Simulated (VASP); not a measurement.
# SrTeO (I4mm) in VASP: notebook

The runs below take SrTeO through single point, relaxation of cell and atoms, with LDA.

Everything below comes from runs of VASP 6.6.1. Logs are shortened: lines on timing, memory, paths and dates and some standing lists are left out, and cuts for length are marked.

**1. The cell of the first run**

Symmetry: I4mm, No. 107, tetragonal system. Conventional cell: a = 4.626 Å, b = 4.626 Å, c = 9.116 Å, α = 90.00°, β = 90.00°, γ = 90.00°. Sr (site symmetry 4mm) has 1 O at 2.14 Å within 2.8 Å. Te (site symmetry 4mm) has 1 O at 1.95 Å within 2.6 Å. O (site symmetry 4mm) has 1 Te at 1.95 Å and 1 Sr at 2.14 Å within 2.6 Å.

**2. Single point, LDA**

The input, INCAR:

```
ALGO = Normal
EDIFF = 1E-7
ENCUT = 520
GGA = CA
ISIF = 2
ISMEAR = 0
LASPH = True
LCHARG = False
LREAL = False
LWAVE = False
NBANDS = 18
NELM = 100
PREC = Accurate
SIGMA = 0.02
```

The input, KPOINTS:

```
k-points
0
Gamma
  8 8 8
```

The input, POSCAR:

```
SrTeO
1.0
   -2.3128585665      2.3128585665      4.5581839674
    2.3128585665     -2.3128585665      4.5581839674
    2.3128585665      2.3128585665     -4.5581839674
Sr Te O
1 1 1
Direct
   -0.1057074513     -0.1057074513      0.0000000000
    0.4461462304      0.4461462304      0.0000000000
    0.6595612209      0.6595612209      0.0000000000
```

Potentials or basis: VASP PAW LDA potentials, release 64 (Sr_sv, Te, O).

Command:

```sh
> cat potpaw_LDA.64/Sr_sv/POTCAR potpaw_LDA.64/Te/POTCAR potpaw_LDA.64/O/POTCAR > POTCAR
> mpirun -np 1 vasp_std > vasp.out
```

OUTCAR:

```text
EDIFF = 1E-7
   ENCUT = 520
   GGA = CA
   ISIF = 2
   ISMEAR = 0
   LASPH = True
   LREAL = False
   NELM = 100
   PREC = Accurate

 ion  position               nearest neighbor table
   1  0.894  0.894  0.000-   3 2.14   2 3.30   2 3.30   2 3.30   2 3.30   2 4.09
   2  0.446  0.446  0.000-   3 1.95   1 3.30   1 3.30   1 3.30   1 3.30   1 4.09
   3  0.660  0.660  0.000-   2 1.95   1 2.14

  LATTYP: Found a body centered tetragonal cell.
 ALAT       =     4.6257171330
 C/A-ratio  =     1.9708009964

  Lattice vectors:

 A1 = (  -2.3128585665,   2.3128585665,   4.5581839674)
 A2 = (   2.3128585665,  -2.3128585665,   4.5581839674)
 A3 = (   2.3128585665,   2.3128585665,  -4.5581839674)

Analysis of symmetry for initial positions (statically):
=====================================================================
 Subroutine PRICEL returns:
 Original cell was already a primitive cell.

 Routine SETGRP: Setting up the symmetry group for a
 body centered tetragonal supercell.

 Subroutine GETGRP returns: Found  8 space group operations
 (whereof  8 operations were pure point group operations)
 out of a pool of 16 trial point group operations.

The static configuration has the point symmetry C_4v.

Analysis of symmetry for dynamics (positions and initial velocities):
=====================================================================
 Subroutine PRICEL returns:
 Original cell was already a primitive cell.

 Routine SETGRP: Setting up the symmetry group for a
 body centered tetragonal supercell.

 Subroutine GETGRP returns: Found  8 space group operations
 (whereof  8 operations were pure point group operations)
 out of a pool of 16 trial point group operations.

The dynamic configuration has the point symmetry C_4v.

 Subroutine INISYM returns: Found  8 space group operations
 (whereof  8 operations are pure point group operations),
 and found     1 'primitive' translations

----------------------------------------------------------------------------------------

                                     Primitive cell

  volume of cell :      97.5326

  direct lattice vectors                    reciprocal lattice vectors
    -2.312858567  2.312858567  4.558183967     0.000000000  0.216182696  0.109692808
     2.312858567 -2.312858567  4.558183967     0.216182696  0.000000000  0.109692808
     2.312858567  2.312858567 -4.558183967     0.216182696  0.216182696  0.000000000

  length of vectors
     5.610318224  5.610318224  5.610318224     0.242420028  0.242420028  0.305728500

  position of ions in fractional coordinates (direct lattice)
     0.894292549  0.894292549  0.000000000
     0.446146230  0.446146230  0.000000000
     0.659561221  0.659561221  0.000000000

  ion indices of the primitive-cell ions
   primitive index   ion index
                 1           1
                 2           2
                 3           3

----------------------------------------------------------------------------------------

 KPOINTS: k-points

Automatic generation of k-mesh.
 Grid dimensions read from file:
 generate k-points for:    8    8    8

 Generating k-lattice:

  Cartesian coordinates                     Fractional coordinates (reciprocal lattice)
     0.000000000  0.027022837  0.013711601     0.125000000  0.000000000  0.000000000
     0.027022837  0.000000000  0.013711601     0.000000000  0.125000000  0.000000000
     0.027022837  0.027022837  0.000000000     0.000000000  0.000000000  0.125000000

  Length of vectors
     0.030302504  0.030302504  0.038216063

  Shift w.r.t. Gamma in fractional coordinates (k-lattice)
     0.000000000  0.000000000  0.000000000

 Subroutine IBZKPT returns following result:
 ===========================================

 Found     59 irreducible k-points:

 Following reciprocal coordinates:
            Coordinates               Weight
  0.000000  0.000000  0.000000      1.000000
  0.125000  0.000000 -0.000000      8.000000
  0.250000  0.000000 -0.000000      8.000000
  0.375000  0.000000 -0.000000      8.000000
  0.500000  0.000000 -0.000000      4.000000
  0.125000  0.125000 -0.000000      8.000000
[... 16 lines left out ...]
  0.250000  0.125000  0.125000     16.000000
  0.375000  0.125000  0.125000      8.000000
 [... further k-points ...]
   k-points           NKPTS =     59   k-points in BZ     NKDIM =     59   number of bands    NBANDS=     18
   number of dos      NEDOS =    301   number of ions     NIONS =      3
   total plane-waves  NPLWV =  74088
   dimension x,y,z NGX =    42 NGY =   42 NGZ =   42
   dimension x,y,z NGXF=    84 NGYF=   84 NGZF=   84
   ions per type =               1   1   1
   NGX,Y,Z   is equivalent  to a cutoff of  12.45, 12.45, 12.45 a.u.
   NGXF,Y,Z  is equivalent  to a cutoff of  24.89, 24.89, 24.89 a.u.
 SYSTEM =  unknown system
   PREC   = accura    normal or accurate (medium, high low for compatibility)
   ISTART =      0    job   : 0-new  1-cont  2-samecut
   ICHARG =      2    charge: 1-file 2-atom 10-const
   ISPIN  =      1    spin polarized calculation?
   LNONCOLLINEAR =      F non collinear calculations
   LSORBIT =      F    spin-orbit coupling
   LASPH  =      T    aspherical Exc in radial PAW
   ENCUT  =  520.0 eV  38.22 Ry    6.18 a.u.  10.43 10.43 10.43*2*pi/ulx,y,z
   NELM   =    100;   NELMIN=  2; NELMDL= -5     # of ELM steps
   EDIFF  = 0.1E-06   stopping-criterion for ELM
   LREAL  =      F    real-space projection
   EDIFFG = 0.1E-05   stopping-criterion for IOM
   NSW    =      0    number of steps for IOM
   IBRION =     -1    ionic relax: 0-MD 1-quasi-New 2-CG
   NFREE  =      0    steps in history (QN), initial steepest desc. (CG)
   ISIF   =      2    stress and relaxation
   ISYM   =      2    0-nonsym 1-usesym 2-fastsym
   POTIM  = 0.5000    time-step for ionic-motion
   TEBEG  =    0.0;   TEEND  =   0.0 temperature during run
   PSTRESS=    0.0 pullay stress
   NELECT =      22.0000    total number of electrons
   NUPDOWN=      -1.0000    fix difference up-down
   EMIN   =  10.00;   EMAX   =-10.00  energy-range for DOS
   EFERMI =   0.00;   METHOD = LEGACY
   ISMEAR =     0;   SIGMA  =   0.02  broadening in eV -4-tet -1-fermi 0-gaus
   EFERMI_NEDOS =   21; number of points for ismear=-14 and -15
   IALGO  =     38    algorithm
   IMIX   =      4    mixing-type and parameters
     AMIX     =   0.40;   BMIX     =  1.00
     AMIX_MAG =   1.60;   BMIX_MAG =  1.00
  volume/ion in A,a.u.               =      32.51       219.39
  Fermi-wavevector in a.u.,A,eV,Ry     =   0.996550  1.883206 13.512106  0.993112
  Thomas-Fermi vector in A             =   2.128646
   LORBIT       =      0    0 simple, 1 ext, 2 COOP (PROOUT), +10 PAW based schemes
   GGA     = CA    functional components
   LHFCALC =     F    Hartree Fock is set to
   AEXX    =    0.0000 exact exchange contribution
   IVDW    =     0    specifies the selected vdW correction
   LEPSILON=     F    determine dielectric tensor
   LRPA    =     F    only Hartree local field effects (RPA)
 non-spin polarized calculation
 Gauss-broadening in eV      SIGMA  =   0.02
  energy-cutoff  :      520.00
  volume of cell :       97.53
 maximum number of plane-waves:      2643
 NGX is ok and might be reduce to    42
   NGX = 21   NGY = 21   NGZ = 21

 number of electron      22.0000003 magnetization

 Free energy of the ion-electron system (eV)
  ---------------------------------------------------
  ext. energy  EPLUGINS =         0.00000000
  ---------------------------------------------------
  free energy    TOTEN  =       -15.30551415 eV

  energy without entropy =      -15.30551415  energy(sigma->0) =      -15.30551415

 E-fermi :   1.9047     XC(G=0):  -8.0711

 val. band max:        1.7367895580   @ k =   0.5000   0.5000   0.5000
 cond. band min:       2.6600525533   @ k =  -0.3750  -0.3750   0.3750
 fundamental gap:      0.9232629953
 Fermi energy:         1.9047153475

 k-point     1 :       0.0000    0.0000    0.0000
  band No.  band energies     occupation
      1     -32.4718      2.00000
      2     -16.5130      2.00000
      3     -14.6241      2.00000
      4     -14.6241      2.00000
      5     -14.1631      2.00000
      6      -8.2943      2.00000
[... 10 lines left out ...]
     17       7.2021      0.00000
     18       7.2021      0.00000

 k-point     2 :       0.1250    0.0000   -0.0000
  band No.  band energies     occupation
      1     -32.4714      2.00000
      2     -16.5211      2.00000
      3     -14.6432      2.00000
      4     -14.6222      2.00000
      5     -14.1402      2.00000
      6      -8.2639      2.00000
[... 10 lines left out ...]
     17       7.2856      0.00000
     18       7.3567      0.00000

 k-point     3 :       0.2500    0.0000   -0.0000
  band No.  band energies     occupation
      1     -32.4706      2.00000
      2     -16.5400      2.00000
      3     -14.6850      2.00000
      4     -14.6177      2.00000
      5     -14.0894      2.00000
      6      -8.1889      2.00000
[... 10 lines left out ...]
     17       7.6934      0.00000
     18       8.0504      0.00000

 k-point     4 :       0.3750    0.0000   -0.0000
  band No.  band energies     occupation
      1     -32.4697      2.00000
      2     -16.5586      2.00000
      3     -14.7225      2.00000
      4     -14.6131      2.00000
      5     -14.0431      2.00000
      6      -8.1109      2.00000
[... 375 lines left out ...]
      4     -14.6535      2.00000
      5     -14.0713      2.00000
      6      -8.1468      2.00000
[... 10 lines left out ...]
     17       7.6398      0.00000
     18       8.2417      0.00000

 k-point    23 :       0.2500    0.1250    0.1250
  band No.  band energies     occupation
      1     -32.4686      2.00000
      2     -16.5551      2.00000
      3     -14.7004      2.00000
      4     -14.6520      2.00000
      5     -14.0454      2.00000
      6      -8.1325      2.00000
[... 10 lines left out ...]
     17       7.8490      0.00000
     18       8.4989      0.00000

 k-point    24 :       0.3750    0.1250    0.1250
  band No.  band energies     occupation
      1     -32.4682      2.00000
      2     -16.5595      2.00000
      3     -14.7118      2.00000
      4     -14.6484      2.00000
      5     -14.0350      2.00000
      6      -8.1268      2.00000
[... 10 lines left out ...]
     17       7.7622      0.00000
     18       8.2785      0.00000

 [... further k-points ...]
[... 5 lines left out ...]
  --------------------------------------------------------------------------------------
  -------------------------------------------------------------------------------------
  Total        0.0533298      0.0533298      0.4445830      0.0000000      0.0000000      0.0000000
  in kB        0.8760527      0.8760527      7.3032037      0.0000000      0.0000000      0.0000000
  external PRESSURE =       3.0184364 kB  Pullay stress =       0.0000000 kB

 VOLUME and BASIS-vectors are now :
 -----------------------------------------------------------------------------
  energy-cutoff  :      520.00
  volume of cell :       97.53
      direct lattice vectors                 reciprocal lattice vectors
    -2.312858567  2.312858567  4.558183967     0.000000000  0.216182696  0.109692808
     2.312858567 -2.312858567  4.558183967     0.216182696  0.000000000  0.109692808
     2.312858567  2.312858567 -4.558183967     0.216182696  0.216182696  0.000000000

 POSITION                                       TOTAL-FORCE (eV/Angst)
 -----------------------------------------------------------------------------------
      0.00000      0.00000      8.15270         0.000000      0.000000      0.147960
      0.00000      0.00000      4.06723        -0.000000     -0.000000     -0.069098
      0.00000      0.00000      6.01280         0.000000      0.000000     -0.078861
 -----------------------------------------------------------------------------------
    total drift:                                0.000001      0.000001     -0.000050

  FREE ENERGIE OF THE ION-ELECTRON SYSTEM (eV)
  ---------------------------------------------------
  free  energy   TOTEN  =       -15.3055141484 eV

  energy  without entropy=      -15.3055141484  energy(sigma->0) =      -15.30551415
```

Wall time 66 s (1 thread of Intel Xeon 6975P-C (Granite Rapids), shared host); peak memory 0.29 GiB.

What came out:

```
Free energy            : -15.3055 eV
Pressure               : 0.3 GPa
Largest force          : 0.148 eV/Å
Band gap on the k mesh : 0.92 eV, indirect (least direct gap 0.93 eV)
```

Forces in eV/Å, atoms in the order of the input:
```
Sr   0.000  0.000  0.148
Te   0.000  0.000 -0.069
O    0.000  0.000 -0.079
```

Levels at points of the mesh, in eV from the valence-band top:
```csv
k point,band 8,band 9,band 10,band 11,band 12,band 13,band 14,band 15
"(0.00, 0.00, 0.00)",-2.97,-2.97,-0.09,-0.09,2.08,2.31,2.80,4.25
"(0.50, 0.00, 0.00)",-3.75,-3.04,-1.43,-0.59,1.62,3.78,5.19,5.21
"(0.50, 0.50, 0.00)",-3.43,-3.37,-0.97,-0.66,2.65,3.78,4.16,4.43
"(0.50, 0.50, 0.50)",-2.94,-2.94,0.00,0.00,0.97,1.94,3.83,4.40
```

Caveat: spin-orbit coupling is left out, which moves the levels of the heavy elements. A k mesh can miss the band edges.

**3. Relaxation of cell and atoms, LDA**

The input, INCAR:

```
PREC = Accurate ; ENCUT = 600
EDIFF = 1E-6 ; ISMEAR = 0
SIGMA = 0.02 ; LREAL = F
LASPH = T ; NELM = 100
ALGO = Normal ; ISIF = 3
LWAVE = F ; LCHARG = F
IBRION = 2 ; NSW = 100
EDIFFG = -0.005
```

The input, KPOINTS:

```
regular mesh
0
Gamma
  8 8 8
```

The input, POSCAR:

```
SrTeO
1.0
   -2.3150315970      2.3150315970      4.5424342832
    2.3150315970     -2.3150315970      4.5424342832
    2.3150315970      2.3150315970     -4.5424342832
Sr Te O
1 1 1
Direct
   -0.1048290305     -0.1048290305      0.0000000000
    0.4452125996      0.4452125996      0.0000000000
    0.6596164309      0.6596164309      0.0000000000
```

Potentials or basis: VASP PAW LDA potentials, release 64 (Sr_sv, Te, O).

Command:

```sh
> cat potpaw_LDA.64/Sr_sv/POTCAR potpaw_LDA.64/Te/POTCAR potpaw_LDA.64/O/POTCAR > POTCAR
> mpirun -np 1 vasp_std > vasp.out
```

It took 2.8 min on 1 thread of Intel Xeon 6975P-C (Granite Rapids), shared host; peak memory 0.35 GiB.

Results (log left out):

```
Free energy                            : -15.3088 eV
Relaxed volume                         : 32.54 Å³/atom
Relaxed cell                           : a = 5.608 Å, b = 5.608 Å, c = 5.608 Å, α = 131.23°, β = 131.23°, γ = 71.44°
Space group after relaxing (to 0.05 Å) : I4mm (No. 107)
Energy gained by relaxing              : 0.3 meV/atom
Ionic steps                            : 5
Pressure after relaxing                : 0.0 GPa
Band gap on the k mesh                 : 0.90 eV, indirect (least direct gap 0.91 eV)
```

Forces on the atoms (eV/Å):
```
Sr   0.000  0.000  0.002
Te   0.000  0.000 -0.002
O    0.000  0.000  0.000
```

The path:
```tsv
step	energy change (eV)	largest force (eV/Å)	pressure (GPa)	volume (Å³)
1	0.0000	0.1378	0.20	97.38
2	0.0004	0.1351	-0.34	97.94
3	-0.0008	0.0645	-0.05	97.63
4	-0.0007	0.0909	0.05	97.58
5	-0.0008	0.0022	-0.01	97.61
```

Final structure:
```xyz
3
Lattice="-2.3151 2.3151 4.5528 2.3151 -2.3151 4.5528 2.3151 2.3151 -4.5528" Properties=species:S:1:pos:R:3 pbc="T T T"
Sr    0.0000    0.0000    8.1547
Te    0.0000    0.0000    4.0542
O     0.0000    0.0000    6.0023
```

Levels at points of the mesh, in eV from the valence-band top:
```tsv
k point	band 9	band 10	band 11	band 12	band 13	band 14
(0.00, 0.00, 0.00)	-2.95	-0.11	-0.11	2.06	2.29	2.81
(0.50, 0.00, 0.00)	-3.03	-1.43	-0.60	1.60	3.77	5.16
(0.50, 0.50, 0.00)	-3.35	-0.99	-0.64	2.62	3.76	4.12
(0.50, 0.50, 0.50)	-2.94	0.00	0.00	0.95	1.91	3.81
```

Caveat: spin-orbit coupling is left out, which moves the levels of the heavy elements.
